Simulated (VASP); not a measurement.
# GaSnHPt (P3m1) in VASP: single point with PBEsol

Aim: the single point of GaSnHPt with PBEsol.

Everything below comes from runs of VASP 6.6.1. Logs are shortened: lines on timing, memory, paths and dates and some standing lists are left out, and cuts for length are marked.

### Step 1. The cell of the first run

It takes space group P3m1 (No. 156, trigonal). The conventional cell has a = 3.417 Å, b = 3.417 Å, c = 6.022 Å, α = 90.00°, β = 90.00°, γ = 120.00°. Within 2.7 Å of Pt (site symmetry 3m) lie 3 H at 1.98 Å and 3 Ga at 2.66 Å. Within 2.7 Å of Ga (site symmetry 3m) lie 1 H at 1.99 Å and 3 Pt at 2.66 Å. Within 2.7 Å of H (site symmetry 3m) lie 3 Pt at 1.98 Å and 1 Ga at 1.99 Å and 3 Sn at 2.68 Å. Within 3.5 Å of Sn (site symmetry 3m) lie 3 H at 2.68 Å and 3 Pt at 2.82 Å and 3 Ga at 2.97 Å and 6 Sn at 3.42 Å.

### Step 2. Single point, PBEsol

Input file INCAR:

```
SYSTEM = GaSnHPt
ALGO     = Normal         ! electronic algorithm
EDIFF    = 1E-6           ! SCF threshold, eV
ENCUT    = 500            ! plane-wave cutoff, eV
GGA      = PS             ! functional
GGA_COMPAT= .FALSE.      
ISIF     = 2              ! what is computed and relaxed
ISMEAR   = 0              ! smearing method
LASPH    = .TRUE.         ! aspherical terms in the spheres
LCHARG   = .TRUE.         ! write CHGCAR
LELF     = .TRUE.         ! ELF
LREAL    = .FALSE.        ! projectors in reciprocal space
LVHAR    = .TRUE.       
LWAVE    = .FALSE.        ! write WAVECAR
NBANDS   = 27             ! bands
NELM     = 120            ! most SCF steps
PREC     = Accurate       ! precision mode
SIGMA    = 0.1941         ! smearing width, eV
```

Input file KPOINTS:

```
k-points
0
G
  8 8 6
  0 0 0
```

Input file POSCAR:

```
GaSnHPt
1.0
    3.4167540074      0.0000002430      0.0000000000
   -1.7083772141      2.9589956474      0.0000000000
    0.0000000000      0.0000000000      6.0219406117
Pt Ga H Sn
1 1 1 1
Direct
    0.0000000000      0.0000000000     -0.0509851208
    0.6666666667      0.3333333333      0.6521798635
    0.6666666667      0.3333333333      0.9828333283
    0.3333333333      0.6666666667      0.2829719290
```

Potentials or basis: VASP PAW PBE potentials, release 64 (Pt, Ga_d, H, Sn_d).

On the command line:

```
$ cat potpaw_PBE.64/Pt/POTCAR potpaw_PBE.64/Ga_d/POTCAR potpaw_PBE.64/H/POTCAR potpaw_PBE.64/Sn_d/POTCAR > POTCAR
$ mpirun -np 1 vasp_std > vasp.out
```

OUTCAR:

```text
SYSTEM = GaSnHPt
   EDIFF = 1E-6
   ENCUT = 500
   GGA = PS
   ISIF = 2
   ISMEAR = 0
   LASPH = .TRUE.
   LREAL = .FALSE.
   NELM = 120
   PREC = Accurate

 ion  position               nearest neighbor table
   1  0.000  0.000  0.949-   3 1.98   3 1.98   3 1.98   2 2.66   2 2.66   2 2.66   4 2.82   4 2.82
                             4 2.82
   2  0.667  0.333  0.652-   1 2.66   1 2.66   1 2.66   4 2.97   4 2.97   4 2.97
   3  0.667  0.333  0.983-   1 1.98   1 1.98   1 1.98
   4  0.333  0.667  0.283-   1 2.82   1 2.82   1 2.82   2 2.97   2 2.97   2 2.97

  LATTYP: Found a hexagonal cell.
 ALAT       =     3.4167540074
 C/A-ratio  =     1.7624741490

  Lattice vectors:

 A1 = (   3.4167540074,   0.0000002430,   0.0000000000)
 A2 = (  -1.7083772141,   2.9589956474,   0.0000000000)
 A3 = (   0.0000000000,   0.0000000000,   6.0219406117)

Analysis of symmetry for initial positions (statically):
=====================================================================
 Subroutine PRICEL returns:
 Original cell was already a primitive cell.

 Routine SETGRP: Setting up the symmetry group for a
 hexagonal supercell.

 Subroutine GETGRP returns: Found  6 space group operations
 (whereof  6 operations were pure point group operations)
 out of a pool of 24 trial point group operations.

The static configuration has the point symmetry C_3v.

Analysis of symmetry for dynamics (positions and initial velocities):
=====================================================================
 Subroutine PRICEL returns:
 Original cell was already a primitive cell.

 Routine SETGRP: Setting up the symmetry group for a
 hexagonal supercell.

 Subroutine GETGRP returns: Found  6 space group operations
 (whereof  6 operations were pure point group operations)
 out of a pool of 24 trial point group operations.

The dynamic configuration has the point symmetry C_3v.

 Subroutine INISYM returns: Found  6 space group operations
 (whereof  6 operations are pure point group operations),
 and found     1 'primitive' translations

----------------------------------------------------------------------------------------

                                     Primitive cell

  volume of cell :      60.8828

  direct lattice vectors                    reciprocal lattice vectors
     3.416754007  0.000000243  0.000000000     0.292675433  0.168976268  0.000000000
    -1.708377214  2.958995647  0.000000000    -0.000000024  0.337952494  0.000000000
     0.000000000  0.000000000  6.021940612     0.000000000  0.000000000  0.166059426

  length of vectors
     3.416754007  3.416754007  6.021940612     0.337952494  0.337952494  0.166059426

  position of ions in fractional coordinates (direct lattice)
     0.000000000  0.000000000  0.949014879
     0.666666667  0.333333333  0.652179864
     0.666666667  0.333333333  0.982833328
     0.333333333  0.666666667  0.282971929

  ion indices of the primitive-cell ions
   primitive index   ion index
                 1           1
                 2           2
                 3           3
                 4           4

----------------------------------------------------------------------------------------

 KPOINTS: k-points

Automatic generation of k-mesh.
 Grid dimensions read from file:
 generate k-points for:    8    8    6

 Generating k-lattice:

  Cartesian coordinates                     Fractional coordinates (reciprocal lattice)
     0.036584429  0.021122033  0.000000000     0.125000000 -0.000000000  0.000000000
    -0.000000003  0.042244062  0.000000000    -0.000000000  0.125000000  0.000000000
     0.000000000  0.000000000  0.027676571     0.000000000  0.000000000  0.166666667

  Length of vectors
     0.042244062  0.042244062  0.027676571

  Shift w.r.t. Gamma in fractional coordinates (k-lattice)
     0.000000000  0.000000000  0.000000000

 Subroutine IBZKPT returns following result:
 ===========================================

 Found     50 irreducible k-points:

 Following reciprocal coordinates:
            Coordinates               Weight
  0.000000  0.000000  0.000000      1.000000
  0.125000  0.000000  0.000000      6.000000
  0.250000  0.000000  0.000000      6.000000
  0.375000  0.000000  0.000000      6.000000
  0.500000  0.000000  0.000000      3.000000
  0.125000  0.125000  0.000000      6.000000
[... 16 lines left out ...]
 -0.125000  0.500000  0.166667     12.000000
  0.250000  0.250000  0.166667     12.000000
 [... further k-points ...]
   k-points           NKPTS =     50   k-points in BZ     NKDIM =     50   number of bands    NBANDS=     27
   number of dos      NEDOS =    301   number of ions     NIONS =      4
   total plane-waves  NPLWV =  37632
   dimension x,y,z NGX =    28 NGY =   28 NGZ =   48
   dimension x,y,z NGXF=    56 NGYF=   56 NGZF=   96
   ions per type =               1   1   1   1
   NGX,Y,Z   is equivalent  to a cutoff of  13.62, 13.62, 13.25 a.u.
   NGXF,Y,Z  is equivalent  to a cutoff of  27.25, 27.25, 26.50 a.u.
 SYSTEM =  GaSnHPt
   PREC   = accura    normal or accurate (medium, high low for compatibility)
   ISTART =      0    job   : 0-new  1-cont  2-samecut
   ICHARG =      2    charge: 1-file 2-atom 10-const
   ISPIN  =      1    spin polarized calculation?
   LNONCOLLINEAR =      F non collinear calculations
   LSORBIT =      F    spin-orbit coupling
   LASPH  =      T    aspherical Exc in radial PAW
   ENCUT  =  500.0 eV  36.75 Ry    6.06 a.u.   6.23  6.23 10.98*2*pi/ulx,y,z
   NELM   =    120;   NELMIN=  2; NELMDL= -5     # of ELM steps
   EDIFF  = 0.1E-05   stopping-criterion for ELM
   LREAL  =      F    real-space projection
[... 7 lines left out ...]
   TEBEG  =    0.0;   TEEND  =   0.0 temperature during run
   PSTRESS=    0.0 pullay stress
   NELECT =      38.0000    total number of electrons
   NUPDOWN=      -1.0000    fix difference up-down
   EMIN   =  10.00;   EMAX   =-10.00  energy-range for DOS
   EFERMI =   0.00;   METHOD = LEGACY
   ISMEAR =     0;   SIGMA  =   0.19  broadening in eV -4-tet -1-fermi 0-gaus
   EFERMI_NEDOS =   21; number of points for ismear=-14 and -15
   IALGO  =     38    algorithm
   IMIX   =      4    mixing-type and parameters
     AMIX     =   0.40;   BMIX     =  1.00
     AMIX_MAG =   1.60;   BMIX_MAG =  1.00
  volume/ion in A,a.u.               =      15.22       102.71
  Fermi-wavevector in a.u.,A,eV,Ry     =   1.399065  2.643849 26.631806  1.957383
  Thomas-Fermi vector in A             =   2.522161
   LORBIT       =      0    0 simple, 1 ext, 2 COOP (PROOUT), +10 PAW based schemes
   GGA     = PS    functional components
   LHFCALC =     F    Hartree Fock is set to
   AEXX    =    0.0000 exact exchange contribution
   IVDW    =     0    specifies the selected vdW correction
   LEPSILON=     F    determine dielectric tensor
   LRPA    =     F    only Hartree local field effects (RPA)
 non-spin polarized calculation
 Gauss-broadening in eV      SIGMA  =   0.19
  energy-cutoff  :      500.00
  volume of cell :       60.88
 maximum number of plane-waves:      1569
 NGX is ok and might be reduce to    28
   NGX = 13   NGY = 13   NGZ = 21

 number of electron      38.0000002 magnetization

 Free energy of the ion-electron system (eV)
  ---------------------------------------------------
  ext. energy  EPLUGINS =         0.00000000
  ---------------------------------------------------
  free energy    TOTEN  =       -18.01432933 eV

  energy without entropy =      -18.00179012  energy(sigma->0) =      -18.00805973

 E-fermi :   8.5593     XC(G=0): -11.7083

 val. band max:        8.5309112183   @ k =   0.2500   0.0000   0.0000
 cond. band min:       8.6795585603   @ k =   0.2500   0.0000   0.1667
 fundamental gap:      0.1486473420
 Fermi energy:         8.5592512848

 k-point     1 :       0.0000    0.0000    0.0000
  band No.  band energies     occupation
      1     -13.1908      2.00000
      2     -13.1908      2.00000
      3     -13.1587      2.00000
      4     -13.0944      2.00000
      5     -13.0944      2.00000
      6      -6.5471      2.00000
[... 19 lines left out ...]
     26      18.6027      0.00000
     27      18.7884      0.00000

 k-point     2 :       0.1250    0.0000    0.0000
  band No.  band energies     occupation
      1     -13.1952      2.00000
      2     -13.1719      2.00000
      3     -13.1460      2.00000
      4     -13.1053      2.00000
      5     -13.0967      2.00000
      6      -6.5388      2.00000
[... 19 lines left out ...]
     26      17.7142      0.00000
     27      18.6350      0.00000

 k-point     3 :       0.2500    0.0000    0.0000
  band No.  band energies     occupation
      1     -13.2101      2.00000
      2     -13.1319      2.00000
      3     -13.1272      2.00000
      4     -13.1112      2.00000
      5     -13.1008      2.00000
      6      -6.5253      2.00000
[... 19 lines left out ...]
     26      16.4641      0.00000
     27      17.9739      0.00000

 k-point     4 :       0.3750    0.0000    0.0000
  band No.  band energies     occupation
      1     -13.2264      2.00000
      2     -13.1572      2.00000
      3     -13.1117      2.00000
      4     -13.0766      2.00000
      5     -13.0753      2.00000
      6      -6.5301      2.00000
[... 19 lines left out ...]
     26      17.0519      0.00000
     27      17.0540      0.00000

 k-point     5 :       0.5000    0.0000    0.0000
  band No.  band energies     occupation
      1     -13.2333      2.00000
      2     -13.1677      2.00000
      3     -13.1134      2.00000
      4     -13.0623      2.00000
      5     -13.0564      2.00000
      6      -6.5353      2.00000
[... 19 lines left out ...]
     26      16.6082      0.00000
     27      17.2611      0.00000

 k-point     6 :       0.1250    0.1250    0.0000
  band No.  band energies     occupation
      1     -13.1959      2.00000
      2     -13.1567      2.00000
      3     -13.1228      2.00000
      4     -13.1152      2.00000
      5     -13.1006      2.00000
      6      -6.5257      2.00000
[... 444 lines left out ...]
      1     -13.2029      2.00000
      2     -13.1459      2.00000
      3     -13.1254      2.00000
      4     -13.1094      2.00000
      5     -13.0741      2.00000
      6      -6.5182      2.00000
[... 19 lines left out ...]
     26      16.6469      0.00000
     27      18.0372      0.00000

 k-point    22 :       0.3750    0.1250    0.1667
  band No.  band energies     occupation
      1     -13.2116      2.00000
      2     -13.1616      2.00000
      3     -13.1197      2.00000
      4     -13.0805      2.00000
      5     -13.0604      2.00000
      6      -6.5268      2.00000
[... 19 lines left out ...]
     26      16.6902      0.00000
     27      18.6156      0.00000

 k-point    23 :      -0.1250    0.5000    0.1667
  band No.  band energies     occupation
      1     -13.2117      2.00000
      2     -13.1617      2.00000
      3     -13.1197      2.00000
      4     -13.0805      2.00000
      5     -13.0605      2.00000
      6      -6.5266      2.00000
[... 19 lines left out ...]
     26      16.4844      0.00000
     27      17.8451      0.00000

 k-point    24 :       0.2500    0.2500    0.1667
  band No.  band energies     occupation
      1     -13.1772      2.00000
      2     -13.1515      2.00000
      3     -13.1306      2.00000
      4     -13.1147      2.00000
      5     -13.0607      2.00000
      6      -6.5159      2.00000
[... 19 lines left out ...]
     26      18.2386      0.00000
     27      19.7336      0.00000

 [... further k-points ...]

------------------------ aborting loop because EDIFF is reached ----------------------------------------

  FORCE on cell =-STRESS in cart. coord.  units (eV):
  Direction    XX          YY          ZZ          XY          YZ          ZX
  --------------------------------------------------------------------------------------
  -------------------------------------------------------------------------------------
  Total       -0.0100559     -0.0100559     -0.0014208     -0.0000000     -0.0000000      0.0000000
  in kB       -0.2646290     -0.2646290     -0.0373896     -0.0000000     -0.0000000      0.0000000
  external PRESSURE =      -0.1888825 kB  Pullay stress =       0.0000000 kB

 VOLUME and BASIS-vectors are now :
 -----------------------------------------------------------------------------
  energy-cutoff  :      500.00
  volume of cell :       60.88
      direct lattice vectors                 reciprocal lattice vectors
     3.416754007  0.000000243  0.000000000     0.292675433  0.168976268  0.000000000
    -1.708377214  2.958995647  0.000000000    -0.000000024  0.337952494  0.000000000
     0.000000000  0.000000000  6.021940612     0.000000000  0.000000000  0.166059426

 POSITION                                       TOTAL-FORCE (eV/Angst)
 -----------------------------------------------------------------------------------
      0.00000      0.00000      5.71491         0.000000     -0.000000      0.003294
      1.70838      0.98633      3.92739        -0.000000      0.000000     -0.004043
      1.70838      0.98633      5.91856         0.000000     -0.000000     -0.001966
     -0.00000      1.97266      1.70404         0.000000     -0.000000      0.002715
 -----------------------------------------------------------------------------------
    total drift:                               -0.000001      0.000001     -0.000374

  FREE ENERGIE OF THE ION-ELECTRON SYSTEM (eV)
  ---------------------------------------------------
  free  energy   TOTEN  =       -18.0143293331 eV

  energy  without entropy=      -18.0017901214  energy(sigma->0) =      -18.00805973
```

Wall time 1.7 min (1 thread of Intel Xeon (Emerald Rapids), shared host); peak memory 0.25 GiB.

Results:

| Quantity | Value |
| --- | --- |
| Free energy | -18.0143 eV |
| Pressure | 0.0 GPa |
| Largest force | 0.004 eV/Å |
| Band gap on the k mesh | zero (bands 19 and 20 overlap by 4.66 eV) |

Forces on the atoms (eV/Å):
```
Pt   0.000  0.000  0.003
Ga   0.000  0.000 -0.004
H    0.000  0.000 -0.002
Sn   0.000  0.000  0.003
```

Caveat: the PAW data sets were made with another functional, which shifts forces and pressure a little; spin-orbit coupling is left out, which moves the levels of the heavy elements.

The gap in the log of VASP goes by the Fermi energy; the results here count the filled bands.